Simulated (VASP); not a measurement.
**InSb: single point with PBE+D3(BJ)**

System: InSb, a slab with vacuum.

```
In Sb
1.0
     4.64532    0.00000    0.00000
    -2.32266    4.02297    0.00000
     0.00000    0.00000   19.04912
In Sb
2 2
Direct
  0.33333 0.66667 0.27689
  0.11111 0.55556 0.53804
  0.66667 0.33333 0.23623
  0.77778 0.88889 0.49738
```

This cell differs from its parent crystal: layers slid over each other.

```json
{
 "Program": "VASP 6.6.1",
 "Task": "single point",
 "Functional": "PBE",
 "Dispersion": "D3(BJ)",
 "Potentials or basis": "VASP PAW PBE potentials, release 64 (In_d, Sb)",
 "Cutoff": "400 eV",
 "k mesh": "6 × 6 × 1",
 "Occupations": "gaussian, width 0.05 eV",
 "Spin": "no spin polarisation",
 "Dipole correction": "yes",
 "Further INCAR settings": "ALGO = Normal; EDIFF = 1e-06; NBANDS = 26; NELMDL = -8"
}
```

```
Largest force              : 0.148 eV/Å
Band gap on the k mesh     : 0.13 eV
Dispersion energy per atom : -0.183 eV
```

Forces in eV/Å, atoms in the order of the input:
```
In   0.020  0.011  0.146
In  -0.008 -0.004 -0.015
Sb  -0.011 -0.006  0.015
Sb  -0.002 -0.001 -0.146
```

Levels at points of the mesh, in eV from the valence-band top:
| k point | band 14 | band 15 | band 16 | band 17 | band 18 | band 19 | band 20 | band 21 | band 22 | band 23 |
| --- | --- | --- | --- | --- | --- | --- | --- | --- | --- | --- |
| (0.00, 0.00, 0.00) | -2.23 | -0.63 | -0.62 | 0.00 | 0.00 | 0.13 | 0.74 | 2.16 | 3.44 | 3.49 |
| (0.50, 0.00, 0.00) | -4.98 | -1.78 | -1.21 | -1.16 | -0.53 | 0.61 | 1.29 | 1.76 | 2.35 | 4.64 |
| (0.00, 0.50, 0.00) | -4.99 | -1.79 | -1.23 | -1.14 | -0.54 | 0.65 | 1.25 | 1.75 | 2.41 | 4.67 |

Run time: 2.9 min on 1 thread of Intel Xeon 8481C, with other jobs on the host, peak memory 0.37 GiB.

Caveat: the cell differs from its parent crystal (layers slid over each other); semilocal functionals underestimate gaps, and a narrow one can read as zero; spin-orbit coupling is left out, which moves the levels of the heavy elements.
